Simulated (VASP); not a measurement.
# WS2 in VASP: single point with PBEsol+D4

Aim: the single point of WS2 with PBEsol+D4.

Everything below comes from runs of VASP 6.6.1. Logs are shortened: lines on timing, memory, paths and dates and some standing lists are left out, and cuts for length are marked.

### 1 The cell of the first run

The cell holds a sheet with vacuum, 3 atoms: a = 3.131 Å, b = 3.131 Å, c = 30.080 Å, α = 90.00°, β = 90.00°, γ = 120.00°.

### 2 Single point, PBEsol+D4

The input, INCAR:

```
SYSTEM = WS2
PREC     = Accurate       ! precision mode
ENCUT    = 400            ! plane-wave cutoff, eV
EDIFF    = 1E-6           ! SCF threshold, eV
ISMEAR   = 0              ! smearing method
SIGMA    = 0.03           ! smearing width, eV
LREAL    = .False.        ! projectors in reciprocal space
LASPH    = .True.         ! aspherical terms in the spheres
NELM     = 120            ! most SCF steps
ALGO     = Normal         ! electronic algorithm
ISIF     = 2              ! what is computed and relaxed
LWAVE    = .False.        ! write WAVECAR
LCHARG   = .True.         ! write CHGCAR
LDIPOL   = .True.       
IDIPOL   = 3            
DIPOL    = 0.5 0.5 0.285
GGA      = PS             ! functional
IVDW     = 13             ! dispersion correction
LELF     = .True.         ! ELF
LVHAR    = .True.       
LVACPOTAV= .True.       
NBANDS   = 20             ! bands
GGA_COMPAT= .False.      
NELMDL   = -8
```

The input, KPOINTS:

```
Automatic mesh
0
Gamma
  12 12 1
  0 0 0
```

The input, POSCAR:

```
WS2
1.0
    3.1307379074      0.0000000000      0.0000000000
   -1.5653689537      2.7112985604      0.0000000000
    0.0000000000      0.0000000000     30.0800000023
S W
2 1
Direct
    0.6666666667      0.3333333333      0.2326980184
    0.6666666667      0.3333333333      0.3371158114
    0.3333333333      0.6666666667      0.2849069149
```

Potentials or basis: VASP PAW PBE potentials, release 64 (S, W_sv).

The run is started by

```console
$ cat potpaw_PBE.64/S/POTCAR potpaw_PBE.64/W_sv/POTCAR > POTCAR
$ mpirun -np 1 vasp_std > vasp.out
```

OUTCAR:

```text
SYSTEM = WS2
   PREC = Accurate
   ENCUT = 400
   EDIFF = 1E-6
   ISMEAR = 0
   LREAL = .False.
   LASPH = .True.
   NELM = 120
   ISIF = 2
   GGA = PS
   IVDW = 13
   NELMDL = -8

 ion  position               nearest neighbor table
   1  0.667  0.333  0.233-   3 2.39   3 2.39   3 2.39
   2  0.667  0.333  0.337-   3 2.39   3 2.39   3 2.39
   3  0.333  0.667  0.285-   1 2.39   2 2.39   1 2.39   2 2.39   1 2.39   2 2.39

  LATTYP: Found a hexagonal cell.
 ALAT       =     3.1307379074
 C/A-ratio  =     9.6079585363

  Lattice vectors:

 A1 = (   3.1307379074,   0.0000000000,   0.0000000000)
 A2 = (  -1.5653689537,   2.7112985604,   0.0000000000)
 A3 = (   0.0000000000,   0.0000000000,  30.0800000023)

Analysis of symmetry for initial positions (statically):
=====================================================================
 Subroutine PRICEL returns:
 Original cell was already a primitive cell.

 Routine SETGRP: Setting up the symmetry group for a
 hexagonal supercell.

 Subroutine GETGRP returns: Found 12 space group operations
 (whereof  6 operations were pure point group operations)
 out of a pool of 24 trial point group operations.

The static configuration has the point symmetry C_3v.
 The point group associated with its full space group is D_3h.

Analysis of symmetry for dynamics (positions and initial velocities):
=====================================================================
 Subroutine PRICEL returns:
 Original cell was already a primitive cell.

 Routine SETGRP: Setting up the symmetry group for a
 hexagonal supercell.

 Subroutine GETGRP returns: Found 12 space group operations
 (whereof  6 operations were pure point group operations)
 out of a pool of 24 trial point group operations.

The dynamic configuration has the point symmetry C_3v.
 The point group associated with its full space group is D_3h.

 Subroutine INISYM returns: Found 12 space group operations
 (whereof  6 operations are pure point group operations),
 and found     1 'primitive' translations

----------------------------------------------------------------------------------------

                                     Primitive cell

  volume of cell :     255.3300

  direct lattice vectors                    reciprocal lattice vectors
     3.130737907  0.000000000  0.000000000     0.319413515  0.184413479  0.000000000
    -1.565368954  2.711298560  0.000000000     0.000000000  0.368826958  0.000000000
     0.000000000  0.000000000 30.080000002     0.000000000  0.000000000  0.033244681

  length of vectors
     3.130737907  3.130737907 30.080000002     0.368826958  0.368826958  0.033244681

  position of ions in fractional coordinates (direct lattice)
     0.666666667  0.333333333  0.232698018
     0.666666667  0.333333333  0.337115811
     0.333333333  0.666666667  0.284906915

  ion indices of the primitive-cell ions
   primitive index   ion index
                 1           1
                 2           2
                 3           3

----------------------------------------------------------------------------------------

 KPOINTS: Automatic mesh

Automatic generation of k-mesh.
 Grid dimensions read from file:
 generate k-points for:   12   12    1

 Generating k-lattice:

  Cartesian coordinates                     Fractional coordinates (reciprocal lattice)
     0.026617793  0.015367790  0.000000000     0.083333333 -0.000000000  0.000000000
     0.000000000  0.030735580  0.000000000     0.000000000  0.083333333  0.000000000
     0.000000000  0.000000000  0.033244681     0.000000000  0.000000000  1.000000000

  Length of vectors
     0.030735580  0.030735580  0.033244681

  Shift w.r.t. Gamma in fractional coordinates (k-lattice)
     0.000000000  0.000000000  0.000000000

 Subroutine IBZKPT returns following result:
 ===========================================

 Found     19 irreducible k-points:

 Following reciprocal coordinates:
            Coordinates               Weight
  0.000000  0.000000  0.000000      1.000000
  0.083333 -0.000000  0.000000      6.000000
  0.166667 -0.000000  0.000000      6.000000
  0.250000  0.000000  0.000000      6.000000
  0.333333 -0.000000  0.000000      6.000000
  0.416667  0.000000  0.000000      6.000000
[... 11 lines left out ...]
  0.333333  0.250000  0.000000     12.000000
  0.333333  0.333333  0.000000      2.000000
   k-points           NKPTS =     19   k-points in BZ     NKDIM =     19   number of bands    NBANDS=     20
   number of dos      NEDOS =    301   number of ions     NIONS =      3
   total plane-waves  NPLWV =  78400
   dimension x,y,z NGX =    20 NGY =   20 NGZ =  196
   dimension x,y,z NGXF=    40 NGYF=   40 NGZF=  392
   ions per type =               2   1
   NGX,Y,Z   is equivalent  to a cutoff of  10.62, 10.62, 10.83 a.u.
   NGXF,Y,Z  is equivalent  to a cutoff of  21.24, 21.24, 21.67 a.u.
 SYSTEM =  WS2
   PREC   = accura    normal or accurate (medium, high low for compatibility)
   ISTART =      0    job   : 0-new  1-cont  2-samecut
   ICHARG =      2    charge: 1-file 2-atom 10-const
   ISPIN  =      1    spin polarized calculation?
   LNONCOLLINEAR =      F non collinear calculations
   LSORBIT =      F    spin-orbit coupling
   LASPH  =      T    aspherical Exc in radial PAW
   ENCUT  =  400.0 eV  29.40 Ry    5.42 a.u.   5.11  5.11 49.05*2*pi/ulx,y,z
   NELM   =    120;   NELMIN=  2; NELMDL= -8     # of ELM steps
   EDIFF  = 0.1E-05   stopping-criterion for ELM
   LREAL  =      F    real-space projection
   EDIFFG = 0.1E-04   stopping-criterion for IOM
   NSW    =      0    number of steps for IOM
   IBRION =     -1    ionic relax: 0-MD 1-quasi-New 2-CG
   NFREE  =      0    steps in history (QN), initial steepest desc. (CG)
   ISIF   =      2    stress and relaxation
   ISYM   =      2    0-nonsym 1-usesym 2-fastsym
   POTIM  = 0.5000    time-step for ionic-motion
   TEBEG  =    0.0;   TEEND  =   0.0 temperature during run
   PSTRESS=    0.0 pullay stress
   NELECT =      26.0000    total number of electrons
   NUPDOWN=      -1.0000    fix difference up-down
   EMIN   =  10.00;   EMAX   =-10.00  energy-range for DOS
   EFERMI =   0.00;   METHOD = LEGACY
   ISMEAR =     0;   SIGMA  =   0.03  broadening in eV -4-tet -1-fermi 0-gaus
   EFERMI_NEDOS =   21; number of points for ismear=-14 and -15
   IALGO  =     38    algorithm
   IMIX   =      4    mixing-type and parameters
     AMIX     =   0.40;   BMIX     =  1.00
     AMIX_MAG =   1.60;   BMIX_MAG =  1.00
  volume/ion in A,a.u.               =      85.11       574.35
  Fermi-wavevector in a.u.,A,eV,Ry     =   0.764479  1.444655  7.951619  0.584427
  Thomas-Fermi vector in A             =   1.864389
   LORBIT       =      0    0 simple, 1 ext, 2 COOP (PROOUT), +10 PAW based schemes
   GGA     = PS    functional components
   LHFCALC =     F    Hartree Fock is set to
   AEXX    =    0.0000 exact exchange contribution
   IVDW    =    13    specifies the selected vdW correction
   LEPSILON=     F    determine dielectric tensor
   LRPA    =     F    only Hartree local field effects (RPA)
 non-spin polarized calculation
 Gauss-broadening in eV      SIGMA  =   0.03
  energy-cutoff  :      400.00
  volume of cell :      255.33
 maximum number of plane-waves:      4669
   NGX = 11   NGY = 11   NGZ = 99

 dipolmoment           0.000000      0.000000     -0.000027 electrons x Angstroem

 number of electron      26.0000004 magnetization

 dipolmoment           0.000000      0.000000      0.000005 electrons x Angstroem

 Free energy of the ion-electron system (eV)
  ---------------------------------------------------
  ext. energy  EPLUGINS =         0.00000000
  ---------------------------------------------------
  free energy    TOTEN  =       -25.24462697 eV

  energy without entropy =      -25.24462697  energy(sigma->0) =      -25.24462697

 E-fermi :  -2.9115     XC(G=0):  -2.6307

 val. band max:       -3.0970739209   @ k =   0.3333   0.3333   0.0000
 cond. band min:      -1.0950797255   @ k =   0.1667   0.1667   0.0000
 fundamental gap:      2.0019941954
 Fermi energy:        -2.9114845977

 k-point     1 :       0.0000    0.0000    0.0000
  band No.  band energies     occupation
      1     -76.9842      2.00000
      2     -41.2751      2.00000
      3     -41.0624      2.00000
      4     -41.0624      2.00000
      5     -18.0436      2.00000
      6     -16.3487      2.00000
[... 12 lines left out ...]
     19       2.2890      0.00000
     20       2.5665      0.00000

 k-point     2 :       0.0833   -0.0000    0.0000
  band No.  band energies     occupation
      1     -76.9827      2.00000
      2     -41.2701      2.00000
      3     -41.0899      2.00000
      4     -41.0687      2.00000
      5     -17.9202      2.00000
      6     -16.3027      2.00000
[... 12 lines left out ...]
     19       2.4319      0.00000
     20       2.7778      0.00000

 k-point     3 :       0.1667   -0.0000    0.0000
  band No.  band energies     occupation
      1     -76.9788      2.00000
      2     -41.2565      2.00000
      3     -41.1645      2.00000
      4     -41.0860      2.00000
      5     -17.5681      2.00000
      6     -16.1719      2.00000
[... 12 lines left out ...]
     19       2.8480      0.00000
     20       3.2213      0.00000

 k-point     4 :       0.2500    0.0000    0.0000
  band No.  band energies     occupation
      1     -76.9734      2.00000
      2     -41.2649      2.00000
      3     -41.2378      2.00000
      4     -41.1096      2.00000
      5     -17.0430      2.00000
      6     -15.9789      2.00000
[... 12 lines left out ...]
     19       3.4915      0.00000
     20       3.9099      0.00000

 k-point     5 :       0.3333   -0.0000    0.0000
  band No.  band energies     occupation
      1     -76.9681      2.00000
      2     -41.3637      2.00000
      3     -41.2190      2.00000
      4     -41.1330      2.00000
      5     -16.4437      2.00000
      6     -15.7653      2.00000
[... 12 lines left out ...]
     19       4.1543      0.00000
     20       4.3605      0.00000

 k-point     6 :       0.4167    0.0000    0.0000
  band No.  band energies     occupation
      1     -76.9642      2.00000
      2     -41.4349      2.00000
      3     -41.2052      2.00000
      4     -41.1501      2.00000
      5     -15.9311      2.00000
      6     -15.5922      2.00000
[... 12 lines left out ...]
     19       4.4152      0.00000
     20       4.6307      0.00000

 k-point     7 :       0.5000    0.0000    0.0000
  band No.  band energies     occupation
      1     -76.9627      2.00000
      2     -41.4608      2.00000
      3     -41.2001      2.00000
      4     -41.1563      2.00000
      5     -15.7199      2.00000
      6     -15.5245      2.00000
[... 12 lines left out ...]
     19       4.5326      0.00000
     20       4.8613      0.00000
[... 162 lines left out ...]
 k-point    15 :       0.3333    0.1667    0.0000
  band No.  band energies     occupation
      1     -76.9627      2.00000
      2     -41.4112      2.00000
      3     -41.2082      2.00000
      4     -41.2002      2.00000
      5     -15.7471      2.00000
      6     -15.5019      2.00000
[... 12 lines left out ...]
     19       5.2389      0.00000
     20       5.4382      0.00000

 k-point    16 :       0.4167    0.1667    0.0000
  band No.  band energies     occupation
      1     -76.9615      2.00000
      2     -41.4284      2.00000
      3     -41.2191      2.00000
      4     -41.1958      2.00000
      5     -15.5607      2.00000
      6     -15.4361      2.00000
[... 12 lines left out ...]
     19       5.6333      0.00000
     20       6.2034      0.00000

 k-point    17 :       0.2500    0.2500    0.0000
  band No.  band energies     occupation
      1     -76.9627      2.00000
      2     -41.3876      2.00000
      3     -41.2325      2.00000
      4     -41.2002      2.00000
      5     -15.7559      2.00000
      6     -15.4944      2.00000
[... 12 lines left out ...]
     19       5.0350      0.00000
     20       5.4690      0.00000

 k-point    18 :       0.3333    0.2500    0.0000
  band No.  band energies     occupation
      1     -76.9608      2.00000
      2     -41.3922      2.00000
      3     -41.2727      2.00000
      4     -41.1933      2.00000
      5     -15.4686      2.00000
      6     -15.3815      2.00000
[... 12 lines left out ...]
     19       4.7645      0.00000
     20       6.1023      0.00000

 k-point    19 :       0.3333    0.3333    0.0000
  band No.  band energies     occupation
      1     -76.9600      2.00000
      2     -41.3603      2.00000
      3     -41.3214      2.00000
      4     -41.1908      2.00000
      5     -15.3638      2.00000
      6     -15.3331      2.00000
[... 12 lines left out ...]
     19       4.1461      0.00000
     20       6.2826      0.00000

------------------------ aborting loop because EDIFF is reached ----------------------------------------

  DFT-D4 for vdW energy calculation

  Edisp (eV):   -0.52481

  FORCE on cell =-STRESS in cart. coord.  units (eV):
  Direction    XX          YY          ZZ          XY          YZ          ZX
  --------------------------------------------------------------------------------------
  -------------------------------------------------------------------------------------
  Total       0.03402     0.03402     0.03554     0.00000     0.00000     0.00000
  in kB       0.21346     0.21346     0.22303     0.00000     0.00000     0.00000
  external pressure =        0.22 kB  Pullay stress =        0.00 kB

 VOLUME and BASIS-vectors are now :
 -----------------------------------------------------------------------------
  energy-cutoff  :      400.00
  volume of cell :      255.33
      direct lattice vectors                 reciprocal lattice vectors
     3.130737907  0.000000000  0.000000000     0.319413515  0.184413479  0.000000000
    -1.565368954  2.711298560  0.000000000     0.000000000  0.368826958  0.000000000
     0.000000000  0.000000000 30.080000002     0.000000000  0.000000000  0.033244681

 POSITION                                       TOTAL-FORCE (eV/Angst)
 -----------------------------------------------------------------------------------
      1.56537      0.90377      6.99956         0.000000      0.000000     -0.016781
      1.56537      0.90377     10.14044        -0.000000     -0.000000      0.016781
     -0.00000      1.80753      8.57000         0.000000      0.000000     -0.000000
 -----------------------------------------------------------------------------------
    total drift:                                0.000000     -0.000000      0.000237

  FREE ENERGIE OF THE ION-ELECTRON SYSTEM (eV)
  ---------------------------------------------------
  free  energy   TOTEN  =       -25.7694355779 eV

  energy  without entropy=      -25.7694355779  energy(sigma->0) =      -25.76943558

 vacuum level on the upper side and lower side of the slab         2.590         2.590
```

Wall time 2.4 min (1 thread of Intel Xeon 8481C, shared host); peak memory 0.27 GiB.

What came out:

| Quantity | Value |
| --- | --- |
| Free energy | -25.7694 eV |
| Largest force | 0.017 eV/Å |
| Band gap on the k mesh | 2.00 eV (least direct gap 2.01 eV) |
| Dispersion energy per atom | -0.175 eV |

Forces in eV/Å, atoms in the order of the input:
```
S    0.000  0.000 -0.017
S    0.000  0.000  0.017
W    0.000  0.000  0.000
```

Caveat: the PAW data sets were made with another functional, which shifts forces and pressure a little; spin-orbit coupling is left out, which moves the levels of the heavy elements.
